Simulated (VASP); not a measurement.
# Ge in VASP: notebook

The runs below take Ge through single point, with PBE+D3(BJ).

Everything below comes from runs of VASP 6.6.1. Logs are shortened: lines on timing, memory, paths and dates and some standing lists are left out, and cuts for length are marked.

**1. The cell of the first run**

The cell holds a slab with vacuum, 4 atoms: a = 4.023 Å, b = 4.023 Å, c = 18.869 Å, α = 90.00°, β = 90.00°, γ = 120.00°.

**2. Single point, PBE+D3(BJ) (layers slid over each other)**

Input file INCAR:

```
SYSTEM = Ge
ALGO = Normal
DIPOL = 0.5 0.5 0.377
EDIFF = 1E-6
ENCUT = 520
GGA = PE
IDIPOL = 3
ISIF = 2
ISMEAR = 0
IVDW = 12
LASPH = .TRUE.
LCHARG = .FALSE.
LDIPOL = .TRUE.
LREAL = .FALSE.
LWAVE = .FALSE.
NBANDS = 36
NELM = 60
PREC = Accurate
SIGMA = 0.1
```

Input file KPOINTS:

```
k-points
0
G
  9 9 1
  0 0 0
```

Input file POSCAR:

```
Ge
1.0
    4.0226895311      0.0000000000      0.0000000000
   -2.0113447656      3.4837513255      0.0000000000
    0.0000000000      0.0000000000     18.8685220517
Ge
4
Direct
    0.3333333333      0.6666666667      0.2747571332
    0.6666666667      0.3333333333      0.2384924472
    0.0000000000      1.6666666667      0.5150653573
    0.3333333333      1.3333333333      0.4788006714
```

Potentials or basis: VASP PAW PBE potentials, release 64 (Ge_d).

Started as:

```bash
cat potpaw_PBE.64/Ge_d/POTCAR > POTCAR
mpirun -np 1 vasp_std > vasp.out
```

OUTCAR:

```text
SYSTEM = Ge
   EDIFF = 1E-6
   ENCUT = 520
   GGA = PE
   ISIF = 2
   ISMEAR = 0
   IVDW = 12
   LASPH = .TRUE.
   LREAL = .FALSE.
   NELM = 60
   PREC = Accurate
 IVDW          = 12

 ion  position               nearest neighbor table
   1  0.333  0.667  0.275-   2 2.42   2 2.42   2 2.42
   2  0.667  0.333  0.238-   1 2.42   1 2.42   1 2.42
   3  0.000  0.667  0.515-   4 2.42   4 2.42   4 2.42
   4  0.333  0.333  0.479-   3 2.42   3 2.42   3 2.42

  LATTYP: Found a hexagonal cell.
 ALAT       =     4.0226895311
 C/A-ratio  =     4.6905240650

  Lattice vectors:

 A1 = (   4.0226895311,   0.0000000000,   0.0000000000)
 A2 = (  -2.0113447656,   3.4837513255,   0.0000000000)
 A3 = (   0.0000000000,   0.0000000000,  18.8685220517)

Analysis of symmetry for initial positions (statically):
=====================================================================
 Subroutine PRICEL returns:
 Original cell was already a primitive cell.

 Routine SETGRP: Setting up the symmetry group for a
 hexagonal supercell.

 Subroutine GETGRP returns: Found  2 space group operations
 (whereof  1 operations were pure point group operations)
 out of a pool of 24 trial point group operations.

The static configuration has the point symmetry C_1 .
 The point group associated with its full space group is S_2 .

Analysis of symmetry for dynamics (positions and initial velocities):
=====================================================================
 Subroutine PRICEL returns:
 Original cell was already a primitive cell.

 Routine SETGRP: Setting up the symmetry group for a
 hexagonal supercell.

 Subroutine GETGRP returns: Found  2 space group operations
 (whereof  1 operations were pure point group operations)
 out of a pool of 24 trial point group operations.

The dynamic configuration has the point symmetry C_1 .
 The point group associated with its full space group is S_2 .

 Subroutine INISYM returns: Found  2 space group operations
 (whereof  1 operations are pure point group operations),
 and found     1 'primitive' translations

----------------------------------------------------------------------------------------

                                     Primitive cell

  volume of cell :     264.4244

  direct lattice vectors                    reciprocal lattice vectors
     4.022689531  0.000000000  0.000000000     0.248589903  0.143523447  0.000000000
    -2.011344766  3.483751326  0.000000000     0.000000000  0.287046895  0.000000000
     0.000000000  0.000000000 18.868522052     0.000000000  0.000000000  0.052998322

  length of vectors
     4.022689531  4.022689531 18.868522052     0.287046895  0.287046895  0.052998322

  position of ions in fractional coordinates (direct lattice)
     0.333333333  0.666666667  0.274757133
     0.666666667  0.333333333  0.238492447
     1.000000000  0.666666667  0.515065357
     0.333333333  0.333333333  0.478800671

  ion indices of the primitive-cell ions
   primitive index   ion index
                 1           1
                 2           2
                 3           3
                 4           4

----------------------------------------------------------------------------------------

 KPOINTS: k-points

Automatic generation of k-mesh.
 Grid dimensions read from file:
 generate k-points for:    9    9    1

 Generating k-lattice:

  Cartesian coordinates                     Fractional coordinates (reciprocal lattice)
     0.027621100  0.015947050  0.000000000     0.111111111 -0.000000000  0.000000000
     0.000000000  0.031894099  0.000000000     0.000000000  0.111111111  0.000000000
     0.000000000  0.000000000  0.052998322     0.000000000  0.000000000  1.000000000

  Length of vectors
     0.031894099  0.031894099  0.052998322

  Shift w.r.t. Gamma in fractional coordinates (k-lattice)
     0.000000000  0.000000000  0.000000000

 Subroutine IBZKPT returns following result:
 ===========================================

 Found     41 irreducible k-points:

 Following reciprocal coordinates:
            Coordinates               Weight
  0.000000  0.000000  0.000000      1.000000
  0.111111  0.000000  0.000000      2.000000
  0.000000  0.111111  0.000000      2.000000
 -0.111111  0.111111  0.000000      2.000000
  0.222222 -0.000000  0.000000      2.000000
  0.000000  0.222222  0.000000      2.000000
[... 16 lines left out ...]
  0.333333  0.111111  0.000000      2.000000
 -0.111111  0.444444  0.000000      2.000000
 [... further k-points ...]
   k-points           NKPTS =     41   k-points in BZ     NKDIM =     41   number of bands    NBANDS=     36
   number of dos      NEDOS =    301   number of ions     NIONS =      4
   total plane-waves  NPLWV = 126000
   dimension x,y,z NGX =    30 NGY =   30 NGZ =  140
   dimension x,y,z NGXF=    60 NGYF=   60 NGZF=  280
   ions per type =               4
   NGX,Y,Z   is equivalent  to a cutoff of  12.40, 12.40, 12.34 a.u.
   NGXF,Y,Z  is equivalent  to a cutoff of  24.80, 24.80, 24.67 a.u.
 SYSTEM =  Ge
   PREC   = accura    normal or accurate (medium, high low for compatibility)
   ISTART =      0    job   : 0-new  1-cont  2-samecut
   ICHARG =      2    charge: 1-file 2-atom 10-const
   ISPIN  =      1    spin polarized calculation?
   LNONCOLLINEAR =      F non collinear calculations
   LSORBIT =      F    spin-orbit coupling
   LASPH  =      T    aspherical Exc in radial PAW
   ENCUT  =  520.0 eV  38.22 Ry    6.18 a.u.   7.48  7.48 35.08*2*pi/ulx,y,z
   NELM   =     60;   NELMIN=  2; NELMDL= -5     # of ELM steps
   EDIFF  = 0.1E-05   stopping-criterion for ELM
   LREAL  =      F    real-space projection
   EDIFFG = 0.1E-04   stopping-criterion for IOM
   NSW    =      0    number of steps for IOM
   IBRION =     -1    ionic relax: 0-MD 1-quasi-New 2-CG
   NFREE  =      0    steps in history (QN), initial steepest desc. (CG)
   ISIF   =      2    stress and relaxation
   ISYM   =      2    0-nonsym 1-usesym 2-fastsym
   POTIM  = 0.5000    time-step for ionic-motion
   TEBEG  =    0.0;   TEEND  =   0.0 temperature during run
   PSTRESS=    0.0 pullay stress
   NELECT =      56.0000    total number of electrons
   NUPDOWN=      -1.0000    fix difference up-down
   EMIN   =  10.00;   EMAX   =-10.00  energy-range for DOS
   EFERMI =   0.00;   METHOD = LEGACY
   ISMEAR =     0;   SIGMA  =   0.10  broadening in eV -4-tet -1-fermi 0-gaus
   EFERMI_NEDOS =   21; number of points for ismear=-14 and -15
   IALGO  =     38    algorithm
   IMIX   =      4    mixing-type and parameters
     AMIX     =   0.40;   BMIX     =  1.00
     AMIX_MAG =   1.60;   BMIX_MAG =  1.00
  volume/ion in A,a.u.               =      66.11       446.11
  Fermi-wavevector in a.u.,A,eV,Ry     =   0.975821  1.844035 12.955840  0.952227
  Thomas-Fermi vector in A             =   2.106391
   LORBIT       =      0    0 simple, 1 ext, 2 COOP (PROOUT), +10 PAW based schemes
   GGA     = PE    functional components
   LHFCALC =     F    Hartree Fock is set to
   AEXX    =    0.0000 exact exchange contribution
   IVDW    =    12    specifies the selected vdW correction
   LEPSILON=     F    determine dielectric tensor
   LRPA    =     F    only Hartree local field effects (RPA)
 non-spin polarized calculation
 Gauss-broadening in eV      SIGMA  =   0.10
  energy-cutoff  :      520.00
  volume of cell :      264.42
 maximum number of plane-waves:      7165
 NGX is ok and might be reduce to    30

 dipolmoment           0.000000      0.000000      0.000016 electrons x Angstroem

 number of electron      56.0000004 magnetization

 dipolmoment           0.000000      0.000000     -0.000004 electrons x Angstroem

 Free energy of the ion-electron system (eV)
  ---------------------------------------------------
  ext. energy  EPLUGINS =         0.00000000
  ---------------------------------------------------
  free energy    TOTEN  =       -16.20307338 eV

  energy without entropy =      -16.20285560  energy(sigma->0) =      -16.20296449

 E-fermi :  -1.3599     XC(G=0):  -4.4103

 val. band max:       -1.5195792926   @ k =   0.3333   0.3333   0.0000
 cond. band min:      -1.2001193582   @ k =   0.3333   0.3333   0.0000
 fundamental gap:      0.3194599344
 Fermi energy:        -1.3598762782

 k-point     1 :       0.0000    0.0000    0.0000
  band No.  band energies     occupation
      1     -25.8582      2.00000
      2     -25.8582      2.00000
      3     -25.8581      2.00000
      4     -25.8581      2.00000
      5     -25.8079      2.00000
      6     -25.8078      2.00000
[... 28 lines left out ...]
     35       2.5927      0.00000
     36       2.5951      0.00000

 k-point     2 :       0.1111    0.0000    0.0000
  band No.  band energies     occupation
      1     -25.8647      2.00000
      2     -25.8646      2.00000
      3     -25.8628      2.00000
      4     -25.8628      2.00000
      5     -25.8202      2.00000
      6     -25.8197      2.00000
[... 28 lines left out ...]
     35       3.0320      0.00000
     36       3.1013      0.00000

 k-point     3 :       0.0000    0.1111    0.0000
  band No.  band energies     occupation
      1     -25.8647      2.00000
      2     -25.8646      2.00000
      3     -25.8628      2.00000
      4     -25.8628      2.00000
      5     -25.8203      2.00000
      6     -25.8198      2.00000
[... 28 lines left out ...]
     35       3.0492      0.00000
     36       3.1063      0.00000

 k-point     4 :      -0.1111    0.1111    0.0000
  band No.  band energies     occupation
      1     -25.8647      2.00000
      2     -25.8645      2.00000
      3     -25.8629      2.00000
      4     -25.8628      2.00000
      5     -25.8203      2.00000
      6     -25.8196      2.00000
[... 28 lines left out ...]
     35       3.0216      0.00000
     36       3.1044      0.00000

 k-point     5 :       0.2222   -0.0000    0.0000
  band No.  band energies     occupation
      1     -25.8743      2.00000
      2     -25.8741      2.00000
      3     -25.8707      2.00000
      4     -25.8706      2.00000
      5     -25.8328      2.00000
      6     -25.8322      2.00000
[... 655 lines left out ...]
 k-point    22 :       0.3333   -0.1111    0.0000
  band No.  band energies     occupation
      1     -25.8805      2.00000
      2     -25.8804      2.00000
      3     -25.8736      2.00000
      4     -25.8734      2.00000
      5     -25.8410      2.00000
      6     -25.8405      2.00000
[... 28 lines left out ...]
     35       3.9057      0.00000
     36       3.9352      0.00000

 k-point    23 :       0.3333    0.1111    0.0000
  band No.  band energies     occupation
      1     -25.8860      2.00000
      2     -25.8859      2.00000
      3     -25.8723      2.00000
      4     -25.8720      2.00000
      5     -25.8537      2.00000
      6     -25.8532      2.00000
[... 28 lines left out ...]
     35       4.4123      0.00000
     36       5.1089      0.00000

 k-point    24 :      -0.1111    0.4444    0.0000
  band No.  band energies     occupation
      1     -25.8860      2.00000
      2     -25.8859      2.00000
      3     -25.8724      2.00000
      4     -25.8720      2.00000
      5     -25.8538      2.00000
      6     -25.8531      2.00000
[... 28 lines left out ...]
     35       4.5839      0.00000
     36       4.7919      0.00000

 [... further k-points ...]

------------------------ aborting loop because EDIFF is reached ----------------------------------------

 vacuum level on the upper side and lower side of the slab       (xc-potential included)        -0.181        -0.183

 Edisp (eV)   -0.80501

 E8    (eV) :    -0.3696

  FORCE on cell =-STRESS in cart. coord.  units (eV):
  Direction    XX          YY          ZZ          XY          YZ          ZX
  --------------------------------------------------------------------------------------
  -------------------------------------------------------------------------------------
  Total      -0.16293    -0.25941    -0.79817     0.01303     0.14988    -0.12372
  in kB      -0.98722    -1.57177    -4.83622     0.07896     0.90814    -0.74962
  external pressure =       -2.47 kB  Pullay stress =        0.00 kB

 VOLUME and BASIS-vectors are now :
 -----------------------------------------------------------------------------
  energy-cutoff  :      520.00
  volume of cell :      264.42
      direct lattice vectors                 reciprocal lattice vectors
     4.022689531  0.000000000  0.000000000     0.248589903  0.143523447  0.000000000
    -2.011344766  3.483751326  0.000000000     0.000000000  0.287046895  0.000000000
     0.000000000  0.000000000 18.868522052     0.000000000  0.000000000  0.052998322

 POSITION                                       TOTAL-FORCE (eV/Angst)
 -----------------------------------------------------------------------------------
     -0.00000      2.32250      5.18426         0.019328     -0.040911      0.173909
      2.01134      1.16125      4.50000         0.009427      0.001429      0.012779
     -1.34090      2.32250      9.71852        -0.009427     -0.001429     -0.012779
      0.67045      1.16125      9.03426        -0.019328      0.040911     -0.173909
 -----------------------------------------------------------------------------------
    total drift:                                0.000000     -0.000000     -0.000167

  FREE ENERGIE OF THE ION-ELECTRON SYSTEM (eV)
  ---------------------------------------------------
  free  energy   TOTEN  =       -17.0080784850 eV

  energy  without entropy=      -17.0078607011  energy(sigma->0) =      -17.00796959

 vacuum level on the upper side and lower side of the slab         3.005         3.004
```

It took 6.4 min on 1 thread of Intel Xeon Platinum 8488C (Sapphire Rapids), shared host; peak memory 0.52 GiB.

Results:

```yaml
Free_energy: -17.0081 eV
Largest_force: 0.180 eV/Å
Band_gap_on_the_k_mesh: 0.32 eV
Dispersion_energy_per_atom: -0.201 eV
```

Forces in eV/Å, atoms in the order of the input:
```
Ge   0.019 -0.041  0.174
Ge   0.009  0.001  0.013
Ge  -0.009 -0.001 -0.013
Ge  -0.019  0.041 -0.174
```

Caveat: the cell differs from its parent crystal (layers slid over each other).

**3. Single point, PBE+D3(BJ) (layers slid over each other)**

Input file INCAR:

```
ALGO = Normal
DIPOL = 0.5 0.5 0.377
EDIFF = 1E-7
ENCUT = 520
GGA = PE
IDIPOL = 3
ISIF = 2
ISMEAR = 0
IVDW = 12
LASPH = True
LCHARG = False
LDIPOL = True
LREAL = False
LWAVE = False
NBANDS = 36
NELM = 60
PREC = Accurate
SIGMA = 0.1
```

Input file KPOINTS:

```
k-points
0
Gamma
  9 9 1
```

POSCAR: that of step 2 with these lines changed.

```diff
@@ -10,3 +10,3 @@
     0.6666666667      0.3333333333      0.2384924472
-    0.0000000000      1.6666666667      0.5150653573
-    0.3333333333      1.3333333333      0.4788006714
+    0.0000000000      1.8888888889      0.5150653573
+    0.3333333333      1.5555555556      0.4788006714
```

Potentials or basis: VASP PAW PBE potentials, release 64 (Ge_d).

Started as:

```bash
cat potpaw_PBE.64/Ge_d/POTCAR > POTCAR
mpirun -np 1 vasp_std > vasp.out
```

It took 7 min on 1 thread of Intel Xeon Platinum 8488C (Sapphire Rapids), shared host; peak memory 0.52 GiB.

Results (log left out):

```yaml
Free_energy: -17.0521 eV
Largest_force: 0.262 eV/Å
Band_gap_on_the_k_mesh: 0.09 eV
Dispersion_energy_per_atom: -0.201 eV
```

Forces in eV/Å, atoms in the order of the input:
```
Ge   0.014 -0.027  0.260
Ge   0.002 -0.003  0.020
Ge  -0.002  0.003 -0.020
Ge  -0.014  0.027 -0.260
```

Levels at points of the mesh, in eV from the valence-band top:
| k point | band 24 | band 25 | band 26 | band 27 | band 28 | band 29 | band 30 | band 31 | band 32 | band 33 |
| --- | --- | --- | --- | --- | --- | --- | --- | --- | --- | --- |
| (0.00, 0.00, 0.00) | -3.08 | -0.43 | -0.41 | -0.38 | -0.36 | 0.55 | 0.72 | 1.99 | 3.46 | 3.91 |

Caveat: the cell differs from its parent crystal (layers slid over each other).

**4. Single point, PBE+D3(BJ) (layers slid over each other)**

Input file INCAR:

```
PREC = Accurate
ENCUT = 520
EDIFF = 1E-6
ISMEAR = 0
SIGMA = 0.1
LREAL = F
LASPH = T
NELM = 60
ALGO = Normal
ISIF = 2
LWAVE = F
LCHARG = F
LDIPOL = T
IDIPOL = 3
DIPOL = 0.5 0.5 0.377
GGA = PE
IVDW = 12
NBANDS = 36
```

Input file KPOINTS:

```
Automatic mesh
0
Gamma
  9 9 1
```

POSCAR: that of step 3 with these lines changed.

```diff
@@ -10,3 +10,3 @@
     0.6666666667      0.3333333333      0.2384924472
-    0.0000000000      1.8888888889      0.5150653573
-    0.3333333333      1.5555555556      0.4788006714
+    0.0000000000      1.2222222222      0.5150653573
+    0.3333333333      0.8888888889      0.4788006714
```

Started as:

```bash
cat potpaw_PBE.64/Ge_d/POTCAR > POTCAR
mpirun -np 1 vasp_std > vasp.out
```

Wall time 8.9 min (1 thread of Intel Xeon Platinum 8488C (Sapphire Rapids), shared host); peak memory 0.53 GiB.

The run converged. Its results:

| Quantity | Value |
| --- | --- |
| Free energy | -17.0318 eV |
| Largest force | 0.227 eV/Å |
| Band gap on the k mesh | 0.20 eV |
| Dispersion energy per atom | -0.201 eV |

Forces in eV/Å, atoms in the order of the input:
```
Ge  -0.026  0.041  0.222
Ge   0.001  0.006  0.016
Ge  -0.001 -0.006 -0.016
Ge   0.026 -0.041 -0.222
```

Levels at points of the mesh, in eV from the valence-band top:
```
           k point  band 25  band 26  band 27  band 28  band 29  band 30  band 31  band 32
(0.00, 0.00, 0.00)    -0.37    -0.34    -0.34    -0.31     0.61     0.77     2.07     3.49
```

Caveat: the cell differs from its parent crystal (layers slid over each other).

(Part 1 of 2 ends here.)
